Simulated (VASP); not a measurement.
# Sb (I4/mmm) in VASP: electric field gradients with r2SCAN

Aim: the electric field gradients of Sb with r2SCAN.

Program: VASP 6.6.1. These are calculated values, not measurements. Logs are shortened: lines on timing, memory, paths and dates and some standing lists are left out, and cuts for length are marked.

## Step 1: The cell of the first run

The structure is tetragonal, space group I4/mmm (No. 139). The conventional cell has a = 3.010 Å, b = 3.010 Å, c = 4.960 Å, α = 90.00°, β = 90.00°, γ = 90.00°. Sb (site symmetry 4/mmm) has 12 Sb at 3.01 to 3.27 Å within 4.0 Å.

## Step 2: Electric field gradients, r2SCAN

POSCAR

```
Sb
1.0
   -1.5050000000      1.5050000000      2.4800000000
    1.5050000000     -1.5050000000      2.4800000000
    1.5050000000      1.5050000000     -2.4800000000
Sb
1
Direct
    0.0000000000      0.0000000000      0.0000000000
```

INCAR.step1

```
SYSTEM = Sb
PREC = Accurate
ENCUT = 440
ISMEAR = -1
SIGMA = 0.03
LREAL = .FALSE.
LASPH = .TRUE.
NELM = 120
ISYM = 0
NBANDS = 8
GGA = PE
ALGO = Normal
EDIFF = 1E-5
LWAVE = .TRUE.
LCHARG = .FALSE.
GGA_COMPAT = .FALSE.
```

INCAR.step2

```
SYSTEM = Sb
PREC = Accurate
ENCUT = 440
EDIFF = 1E-8
ISMEAR = -1
SIGMA = 0.03
LREAL = .FALSE.
LASPH = .TRUE.
NELM = 120
ALGO = Normal
ISIF = 2
LWAVE = .FALSE.
LCHARG = .FALSE.
METAGGA = R2SCAN
LMIXTAU = .TRUE.
LEFG = .TRUE.
ISYM = 0
NBANDS = 8
ISTART = 1
GGA_COMPAT = .FALSE.
```

KPOINTS

```
Automatic mesh
0
G
  13 13 15
  0 0 0
```

Potentials or basis: VASP PAW PBE potentials, release 64 (Sb).

The run is started by

```bash
> cat potpaw_PBE.64/Sb/POTCAR > POTCAR
> cp INCAR.step1 INCAR
> mpirun -np 1 vasp_std > vasp.out
> cp INCAR.step2 INCAR
> mpirun -np 1 vasp_std > vasp.out
```

OUTCAR:

```text
SYSTEM = Sb
   PREC = Accurate
   ENCUT = 440
   EDIFF = 1E-8
   ISMEAR = -1
   LREAL = .FALSE.
   LASPH = .TRUE.
   NELM = 120
   ISIF = 2
   METAGGA = R2SCAN
   ISYM = 0
   ISTART = 1

 ion  position               nearest neighbor table
   1  0.000  0.000  0.000-

IMPORTANT INFORMATION: All symmetrisations will be switched off!
NOSYMM: (Re-)initialisation of all symmetry stuff for point group C_1.

----------------------------------------------------------------------------------------

                                     Primitive cell

  volume of cell :      22.4690

  direct lattice vectors                    reciprocal lattice vectors
    -1.505000000  1.505000000  2.480000000     0.000000000  0.332225914  0.201612903
     1.505000000 -1.505000000  2.480000000     0.332225914  0.000000000  0.201612903
     1.505000000  1.505000000 -2.480000000     0.332225914  0.332225914  0.000000000

  length of vectors
     3.268095776  3.268095776  3.268095776     0.388615260  0.388615260  0.469838393

  position of ions in fractional coordinates (direct lattice)
     0.000000000  0.000000000  0.000000000

  ion indices of the primitive-cell ions
   primitive index   ion index
                 1           1

----------------------------------------------------------------------------------------

 KPOINTS: Automatic mesh

Automatic generation of k-mesh.
 Grid dimensions read from file:
 generate k-points for:   13   13   15

 Generating k-lattice:

  Cartesian coordinates                     Fractional coordinates (reciprocal lattice)
     0.000000000  0.025555840  0.015508685     0.076923077  0.000000000 -0.000000000
     0.025555840  0.000000000  0.015508685     0.000000000  0.076923077 -0.000000000
     0.022148394  0.022148394  0.000000000     0.000000000  0.000000000  0.066666667

  Length of vectors
     0.029893482  0.029893482  0.031322560

  Shift w.r.t. Gamma in fractional coordinates (k-lattice)
     0.000000000  0.000000000  0.000000000

 -----------------------------------------------------------------------------
|                                                                             |
|           W    W    AA    RRRRR   N    N  II  N    N   GGGG   !!!           |
|           W    W   A  A   R    R  NN   N  II  NN   N  G    G  !!!           |
|           W    W  A    A  R    R  N N  N  II  N N  N  G       !!!           |
|           W WW W  AAAAAA  RRRRR   N  N N  II  N  N N  G  GGG   !            |
|           WW  WW  A    A  R   R   N   NN  II  N   NN  G    G                |
|           W    W  A    A  R    R  N    N  II  N    N   GGGG   !!!           |
|                                                                             |
|     Your reciprocal lattice and k-lattice belong to different lattice       |
|     classes:                                                                |
|                                                                             |
|        The reciprocal lattice is body-centered tetragonal,                  |
|        whereas your k-lattice is base-centered monoclinic.                  |
|                                                                             |
|     Results are often still useful ...                                      |
|                                                                             |
 -----------------------------------------------------------------------------

 WARNING: IBZKPT: internal override: KBLOWUP is changed to .FALSE.
      ... skipping the blow-up phase ...

 Subroutine IBZKPT returns following result:
 ===========================================

 Found   1268 irreducible k-points:

 Following reciprocal coordinates:
            Coordinates               Weight
  0.000000  0.000000  0.000000      1.000000
  0.076923 -0.000000  0.000000      2.000000
  0.153846  0.000000  0.000000      2.000000
  0.230769  0.000000  0.000000      2.000000
  0.307692  0.000000  0.000000      2.000000
  0.384615  0.000000  0.000000      2.000000
[... 16 lines left out ...]
  0.153846  0.153846  0.000000      2.000000
  0.230769  0.153846  0.000000      2.000000
 [... further k-points ...]
   k-points           NKPTS =   1268   k-points in BZ     NKDIM =   1268   number of bands    NBANDS=      8
   number of dos      NEDOS =    301   number of ions     NIONS =      1
   total plane-waves  NPLWV =  13824
   dimension x,y,z NGX =    24 NGY =   24 NGZ =   24
   dimension x,y,z NGXF=    48 NGYF=   48 NGZF=   48
   ions per type =               1
   NGX,Y,Z   is equivalent  to a cutoff of  12.21, 12.21, 12.21 a.u.
   NGXF,Y,Z  is equivalent  to a cutoff of  24.42, 24.42, 24.42 a.u.
 SYSTEM =  Sb
   PREC   = accura    normal or accurate (medium, high low for compatibility)
   ISTART =      1    job   : 0-new  1-cont  2-samecut
   ICHARG =      0    charge: 1-file 2-atom 10-const
   ISPIN  =      1    spin polarized calculation?
   LNONCOLLINEAR =      F non collinear calculations
   LSORBIT =      F    spin-orbit coupling
   LASPH  =      T    aspherical Exc in radial PAW
   ENCUT  =  440.0 eV  32.34 Ry    5.69 a.u.   5.59  5.59  5.59*2*pi/ulx,y,z
   NELM   =    120;   NELMIN=  2; NELMDL=  0     # of ELM steps
   EDIFF  = 0.1E-07   stopping-criterion for ELM
   LREAL  =      F    real-space projection
   EDIFFG = 0.1E-06   stopping-criterion for IOM
   NSW    =      0    number of steps for IOM
   IBRION =     -1    ionic relax: 0-MD 1-quasi-New 2-CG
   NFREE  =      0    steps in history (QN), initial steepest desc. (CG)
   ISIF   =      2    stress and relaxation
   ISYM   =      0    0-nonsym 1-usesym 2-fastsym
   POTIM  = 0.5000    time-step for ionic-motion
   TEBEG  =    0.0;   TEEND  =   0.0 temperature during run
   PSTRESS=    0.0 pullay stress
   NELECT =       5.0000    total number of electrons
   NUPDOWN=      -1.0000    fix difference up-down
   EMIN   =  10.00;   EMAX   =-10.00  energy-range for DOS
   EFERMI =   0.00;   METHOD = LEGACY
   ISMEAR =    -1;   SIGMA  =   0.03  broadening in eV -4-tet -1-fermi 0-gaus
   EFERMI_NEDOS =   21; number of points for ismear=-14 and -15
   IALGO  =     38    algorithm
   IMIX   =      4    mixing-type and parameters
     AMIX     =   0.40;   BMIX     =  1.00
     AMIX_MAG =   1.60;   BMIX_MAG =  1.00
  volume/ion in A,a.u.               =      22.47       151.63
  Fermi-wavevector in a.u.,A,eV,Ry     =   0.992057  1.874716 13.390541  0.984177
  Thomas-Fermi vector in A             =   2.123842
   LORBIT       =      0    0 simple, 1 ext, 2 COOP (PROOUT), +10 PAW based schemes
   METAGGA = R2SCAN    functional components
   LHFCALC =     F    Hartree Fock is set to
   AEXX    =    0.0000 exact exchange contribution
   IVDW    =     0    specifies the selected vdW correction
   LEPSILON=     F    determine dielectric tensor
   LRPA    =     F    only Hartree local field effects (RPA)
 non-spin polarized calculation
  energy-cutoff  :      440.00
  volume of cell :       22.47
 maximum number of plane-waves:       485
   NGX = 11   NGY = 11   NGZ = 11

 number of electron       5.0000000 magnetization

 Free energy of the ion-electron system (eV)
  ---------------------------------------------------
  ext. energy  EPLUGINS =         0.00000000
  ---------------------------------------------------
  free energy    TOTEN  =       -25.02462090 eV

  energy without entropy =      -25.02282614  energy(sigma->0) =      -25.02372352

 E-fermi :  11.0998     XC(G=0): -11.7002

 val. band max:       11.0900950702   @ k =   0.4615  -0.0769   0.4000
 cond. band min:      11.1007511726   @ k =  -0.2308  -0.3077   0.4667
 fundamental gap:      0.0106561024
 Fermi energy:        11.0997520928

 k-point     1 :       0.0000    0.0000    0.0000
  band No.  band energies     occupation
      1      -4.1798      2.00000
      2      17.9533      0.00000
      3      18.2391      0.00000
      4      18.2405      0.00000
      5      21.5573      0.00000
      6      22.2241      0.00000
      7      22.7358      0.00000
      8      22.7368      0.00000

 k-point     2 :       0.0769   -0.0000    0.0000
  band No.  band energies     occupation
      1      -4.0321      2.00000
      2      16.6921      0.00000
      3      17.5893      0.00000
      4      18.1504      0.00000
      5      21.1671      0.00000
      6      22.0492      0.00000
      7      23.0191      0.00000
      8      23.1165      0.00000

 k-point     3 :       0.1538    0.0000    0.0000
  band No.  band energies     occupation
      1      -3.5895      2.00000
      2      13.9387      0.00000
      3      16.6657      0.00000
      4      17.9563      0.00000
      5      20.4866      0.00000
      6      21.6778      0.00000
      7      23.7594      0.00000
      8      23.9795      0.00000

 k-point     4 :       0.2308    0.0000    0.0000
  band No.  band energies     occupation
      1      -2.8537      2.00000
      2      11.0568      1.61400
      3      15.6938      0.00000
      4      17.7767      0.00000
      5      19.8040      0.00000
      6      21.4075      0.00000
      7      24.4680      0.00000
      8      25.3972      0.00000

 k-point     5 :       0.3077    0.0000    0.0000
  band No.  band energies     occupation
      1      -1.8328      2.00000
      2       8.3319      2.00000
      3      14.8666      0.00000
      4      17.6742      0.00000
      5      19.2246      0.00000
      6      21.4073      0.00000
      7      23.8293      0.00000
      8      24.7206      0.00000
[... 177 lines left out ...]
 k-point    22 :       0.0769    0.1538    0.0000
  band No.  band energies     occupation
      1      -3.2843      2.00000
      2      13.2538      0.00000
      3      15.4567      0.00000
      4      17.0624      0.00000
      5      20.6526      0.00000
      6      21.6478      0.00000
      7      23.1822      0.00000
      8      25.1085      0.00000

 k-point    23 :       0.1538    0.1538    0.0000
  band No.  band energies     occupation
      1      -2.6859      2.00000
      2      12.5869      0.00000
      3      13.0197      0.00000
      4      16.1303      0.00000
      5      21.2652      0.00000
      6      21.5541      0.00000
      7      23.7033      0.00000
      8      23.7363      0.00000

 k-point    24 :       0.2308    0.1538    0.0000
  band No.  band energies     occupation
      1      -1.7994      2.00000
      2      10.0482      2.00000
      3      12.5621      0.00000
      4      15.2273      0.00000
      5      20.6469      0.00000
      6      21.7862      0.00000
      7      23.3879      0.00000
      8      24.4131      0.00000

 [... further k-points ...]
[... 5 lines left out ...]
  --------------------------------------------------------------------------------------
  -------------------------------------------------------------------------------------
  Total        2.6869947      2.6869946      2.4998785      0.0331819     -0.0233507     -0.0233507
  in kB      191.5987704    191.5987677    178.2562693      2.3660698     -1.6650441     -1.6650457
  external PRESSURE =     187.1512692 kB  Pullay stress =       0.0000000 kB

 VOLUME and BASIS-vectors are now :
 -----------------------------------------------------------------------------
  energy-cutoff  :      440.00
  volume of cell :       22.47
      direct lattice vectors                 reciprocal lattice vectors
    -1.505000000  1.505000000  2.480000000     0.000000000  0.332225914  0.201612903
     1.505000000 -1.505000000  2.480000000     0.332225914  0.000000000  0.201612903
     1.505000000  1.505000000 -2.480000000     0.332225914  0.332225914  0.000000000

 POSITION                                       TOTAL-FORCE (eV/Angst)
 -----------------------------------------------------------------------------------
      0.00000      0.00000      0.00000        -0.000000      0.000000     -0.000000
 -----------------------------------------------------------------------------------
    total drift:                               -0.000000      0.000000     -0.000000

  FREE ENERGIE OF THE ION-ELECTRON SYSTEM (eV)
  ---------------------------------------------------
  free  energy   TOTEN  =       -25.0246208976 eV

  energy  without entropy=      -25.0228261364  energy(sigma->0) =      -25.02372352

 Electric field gradients (V/A^2)
---------------------------------------------------------------------
 ion       V_xx      V_yy      V_zz      V_xy      V_xz      V_yz
---------------------------------------------------------------------
   1     -22.028   -22.028    44.056     4.525     0.235     0.235
---------------------------------------------------------------------

 Electric field gradients after diagonalization (V/A^2)
 (convention: |V_zz| > |V_xx| > |V_yy|)
----------------------------------------------------------------------
 ion       V_xx      V_yy      V_zz     asymmetry (V_yy - V_xx)/ V_zz
----------------------------------------------------------------------
   1     -26.553   -17.505    44.058       0.205
----------------------------------------------------------------------

           NMR quadrupolar parameters

 Cq : quadrupolar parameter    Cq=e*Q*V_zz/h
 eta: asymmetry parameters     (V_yy - V_xx)/ V_zz
 Q  : nuclear electric quadrupole moment in mb (millibarn)
----------------------------------------------------------------------
 ion       Cq(MHz)       eta       Q (mb)
----------------------------------------------------------------------
   1       0.107       0.205       1.000
----------------------------------------------------------------------
```

Wall time 23 min (1 thread of Oxide Virtual Turin-like, shared host); peak memory 0.26 GiB.

Results:

| Quantity | Value |
| --- | --- |
| Free energy | -25.0246 eV |
| Pressure | 18.7 GPa |
| Band gap on the k mesh | zero (an odd number of electrons rules out a gap without spin polarisation) |
| Largest electric field gradient by atom | Sb +44.1 V/Å² |

Stress tensor (GPa, compression positive):
```
19.16  0.24 -0.17
 0.24 19.16 -0.17
-0.17 -0.17 17.83
```

Levels at points of the mesh, in eV from the Fermi level:
| k point | band 1 | band 2 | band 3 | band 4 | band 5 | band 6 | band 7 |
| --- | --- | --- | --- | --- | --- | --- | --- |
| (0.00, 0.00, 0.00) | -15.28 | 6.85 | 7.14 | 7.14 | 10.46 | 11.12 | 11.64 |

Electric field gradients, principal values (V/Å²):
```
atom    least   middle  greatest (by size)
1 Sb  -17.505  -26.553              44.058
```

Caveat: the cell stands under pressure; without QUAD_EFG the Cq values of the log hold for a quadrupole moment of 1 mb, not for the nuclei; the PAW data sets were made with another functional, which shifts forces and pressure a little; spin-orbit coupling is left out, which moves the levels of the heavy elements; an odd number of electrons without spin polarisation forces a metal; a magnetic or distorted state may lie lower.
